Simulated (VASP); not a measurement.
**Pb: single point with PBE0**

Crystal: Pb.

```
CELL_PARAMETERS angstrom
3.54825 0.00000 0.00000
-1.77413 3.07288 0.00000
0.00000 0.00000 5.69964
ATOMIC_POSITIONS crystal
Pb 0.66667 0.33333 0.75000
Pb 0.33333 0.66667 0.25000
```

This isn't the form of Pb at room conditions, which is fcc.

```yaml
Program: VASP 6.6.1
Task: single point
Functional: PBE0
Potentials_or_basis: VASP PAW PBE potentials, release 64 (Pb_d)
Cutoff: 520 eV
k_mesh: 6 × 6 × 4
Occupations: fermi-dirac, width 0.05 eV
Spin: no spin polarisation
Dipole_correction: no
Grid_for_exact_exchange_PRECFOCK: Normal
Further_INCAR_settings: ALGO = Normal; EDIFF = 1e-06; NBANDS = 21
Share_of_exact_exchange: 0.25
```

The pressure is -0.1 GPa. The band gap on the k mesh is zero (bands 14 and 15 overlap by 8.56 eV).

Stress tensor (GPa, compression positive):
```
 0.77  0.00  0.00
 0.00  0.77  0.00
 0.00  0.00 -1.76
```

Levels at points of the mesh, in eV from the Fermi level:
| k point | band 10 | band 11 | band 12 | band 13 | band 14 | band 15 | band 16 | band 17 | band 18 | band 19 |
| --- | --- | --- | --- | --- | --- | --- | --- | --- | --- | --- |
| (0.00, 0.00, 0.00) | -19.05 | -13.25 | -9.05 | -4.92 | 6.34 | 6.34 | 8.25 | 8.25 | 8.93 | 9.49 |
| (0.50, 0.00, 0.00) | -19.02 | -9.50 | -8.15 | -3.40 | -1.71 | -0.69 | 2.26 | 2.61 | 6.57 | 6.80 |
| (0.00, 0.00, 0.50) | -19.11 | -11.89 | -11.89 | 1.45 | 1.45 | 7.26 | 7.26 | 7.26 | 7.26 | 10.20 |
| (0.50, 0.00, 0.50) | -19.03 | -8.60 | -8.60 | -4.41 | -4.41 | 4.14 | 4.14 | 4.43 | 4.43 | 7.75 |

Run time: 77 min on 2 MPI ranks on Intel(R) Xeon(R) Platinum 8375C CPU @ 2.90GHz (Ice Lake), with other jobs on the host, peak memory 0.2 GiB a rank.

Caveat: the PAW data sets were made with another functional, which shifts forces and pressure a little; spin-orbit coupling is left out, which moves the levels of the heavy elements.
